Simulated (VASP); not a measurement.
LaAl3As2H6O14: single point with PBE

Crystal: LaAl3As2H6O14.

```
CELL_PARAMETERS angstrom
3.51580 2.02985 5.50503
-3.51580 2.02985 5.50503
0.00000 -4.05970 5.50503
ATOMIC_POSITIONS crystal
La 0.00000 0.00000 0.00000
Al 0.00000 0.00000 0.50000
Al 0.50000 0.00000 0.00000
Al 0.00000 0.50000 0.00000
H 0.31949 0.71428 0.31949
H 0.31949 0.31949 0.71428
H 0.71428 0.31949 0.31949
H 0.68051 0.28572 0.68051
H 0.28572 0.68051 0.68051
H 0.68051 0.68051 0.28572
As 0.31647 0.31647 0.31647
As 0.68353 0.68353 0.68353
O 0.58184 0.58184 0.58184
O 0.41816 0.41816 0.41816
O 0.14880 0.54092 0.14880
O 0.14880 0.14880 0.54092
O 0.54092 0.14880 0.14880
O 0.85120 0.45908 0.85120
O 0.45908 0.85120 0.85120
O 0.85120 0.85120 0.45908
O 0.26095 0.88973 0.26095
O 0.26095 0.26095 0.88973
O 0.88973 0.26095 0.26095
O 0.73905 0.11027 0.73905
O 0.11027 0.73905 0.73905
O 0.73905 0.73905 0.11027
```

| Quantity | Value |
| --- | --- |
| Program | VASP 6.6.1 |
| Task | single point |
| Functional | PBE |
| Potentials or basis | VASP PAW PBE potentials, release 64 (La, Al, H, As, O) |
| Cutoff | 600 eV |
| k mesh | 4 × 4 × 4 |
| Occupations | fermi-dirac, width 0.02 eV |
| Spin | no spin polarisation |
| Dipole correction | no |
| Further INCAR settings | ALGO = Normal; EDIFF = 1e-06; NBANDS = 79 |

| Item | Value |
| --- | --- |
| Pressure | 6.0 GPa |
| Largest force | 0.453 eV/Å |
| Band gap on the k mesh | 4.46 eV (least direct gap 4.60 eV) |

Forces on the atoms (eV/Å):
```
La   0.000  0.000  0.000
Al   0.000  0.000  0.000
Al   0.000  0.000  0.000
Al   0.000  0.000  0.000
H    0.062 -0.036 -0.022
H    0.000  0.072 -0.022
H   -0.062 -0.036 -0.022
H   -0.062  0.036  0.022
H    0.062  0.036  0.022
H    0.000 -0.072  0.022
As   0.000  0.000 -0.072
As   0.000  0.000  0.072
O    0.000  0.000 -0.453
O    0.000  0.000  0.453
O   -0.288  0.166 -0.127
O    0.000 -0.332 -0.127
O    0.288  0.166 -0.127
O    0.288 -0.166  0.127
O   -0.288 -0.166  0.127
O    0.000  0.332  0.127
O   -0.045  0.026  0.027
O    0.000 -0.051  0.027
O    0.045  0.026  0.027
O    0.045 -0.026 -0.027
O   -0.045 -0.026 -0.027
O    0.000  0.051 -0.027
```

Levels at points of the mesh, in eV from the valence-band top:
| k point | band 57 | band 58 | band 59 | band 60 | band 61 | band 62 | band 63 | band 64 |
| --- | --- | --- | --- | --- | --- | --- | --- | --- |
| (0.00, 0.00, 0.00) | -0.56 | -0.56 | -0.52 | -0.18 | 4.46 | 4.67 | 4.72 | 4.73 |
| (0.50, 0.00, 0.00) | -0.76 | -0.58 | -0.42 | -0.01 | 4.59 | 4.70 | 4.72 | 4.76 |
| (0.50, 0.50, 0.00) | -0.61 | -0.41 | -0.29 | -0.28 | 4.64 | 4.70 | 4.70 | 4.76 |
| (0.50, 0.50, 0.50) | -0.69 | -0.50 | -0.50 | 0.00 | 4.61 | 4.72 | 4.72 | 4.76 |

Run time: 12 min on 1 thread of Intel(R) Xeon(R) Platinum 8259CL CPU @ 2.50GHz (Skylake/Cascade Lake), with other jobs on the host, peak memory 0.61 GiB.

Caveat: the cell stands under pressure; spin-orbit coupling is left out, which moves the levels of the heavy elements. A k mesh can miss the band edges.
